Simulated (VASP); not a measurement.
Input of a VASP 6.6.1 run:

File INCAR:

```
SYSTEM = Cu16CO
PREC = Accurate
ENCUT = 520
EDIFF = 1E-7
ISMEAR = 0
SIGMA = 0.1
LREAL = Auto
LASPH = .True.
NELM = 100
ALGO = Normal
ISIF = 2
LWAVE = .False.
LCHARG = .True.
LDIPOL = .True.
IDIPOL = 3
DIPOL = 0.5 0.5 0.526
GGA = RE
LELF = .True.
LVHAR = .True.
LVACPOTAV = .True.
NBANDS = 108
LUSENCCL = .False.
```

KPOINTS

```
Automatic mesh
0
Gamma
  6 6 1
  0 0 0
```

The input POSCAR:

```
Cu16CO
1.0
    5.1123820280      0.0000000000      0.0000000000
    2.5561910140      4.4274527101      0.0000000000
    0.0000000000      0.0000000000     24.2613636694
Cu C O
16 1 1
Direct
    0.0000000000      0.0000000000      0.3709601868
    0.5000000000      0.0000000000      0.3709601868
    0.0000000000      0.5000000000      0.3709601868
    0.5000000000      0.5000000000      0.3709601868
    0.1666666667      0.1666666667      0.4569867289
    0.6666666667      0.1666666667      0.4569867289
    0.1666666667      0.6666666667      0.4569867289
    0.6666666667      0.6666666667      0.4569867289
   -0.1646411654      0.3292823307      0.5427772648
    0.3333333333      0.3333333333      0.5418487434
   -0.1646411654      0.8353588346      0.5427772648
    0.3292823307      0.8353588346      0.5427772648
    0.0000000000      0.0000000000      0.6330503175
    0.4996245850      0.0007508300      0.6261362429
    0.0007508300      0.4996245850      0.6261362429
    0.4996245850      0.4996245850      0.6261362429
    0.0000000000      0.0000000000      0.7093439130
    0.0000000000      0.0000000000      0.7567065818
```

Potentials or basis: VASP PAW PBE potentials, release 64 (Cu, C, O).

Launch:

```console
$ cat potpaw_PBE.64/Cu/POTCAR potpaw_PBE.64/C/POTCAR potpaw_PBE.64/O/POTCAR > POTCAR
$ mpirun -np 1 vasp_std > vasp.out
```

Q: Predict the band gap on the k mesh.

A: Zero (bands 93 and 94 overlap by 0.68 eV).

Q: Estimate the largest force.

A: 1.273 eV/Å.

Forces in eV/Å, atoms in the order of the input:
```
Cu   0.000  0.000 -0.086
Cu   0.000  0.023 -0.146
Cu   0.020 -0.011 -0.146
Cu  -0.020 -0.011 -0.146
Cu   0.009  0.005 -0.057
Cu  -0.009  0.005 -0.057
Cu   0.000 -0.010 -0.057
Cu   0.000  0.000  0.108
Cu   0.000  0.002  0.005
Cu   0.000  0.000  0.004
Cu  -0.001 -0.001  0.005
Cu   0.001 -0.001  0.005
Cu   0.000  0.000 -0.064
Cu   0.000 -0.003  0.123
Cu  -0.003  0.002  0.123
Cu   0.003  0.002  0.123
C    0.000  0.000 -1.011
O    0.000  0.000  1.273
```

Caveat: the PAW data sets were made with another functional, which shifts forces and pressure a little. With open d or f shells a metallic result of revPBE can be an artefact of self-interaction; +U or a hybrid may open a gap.

A run of the revPBE single point behind this (18 atoms in its input) took 5.5 min (wall time) on one NVIDIA H100 GPU, with one MPI rank of Intel Xeon Platinum 8481C (Sapphire Rapids). The host and GPU were shared with other jobs, which can slow a run.
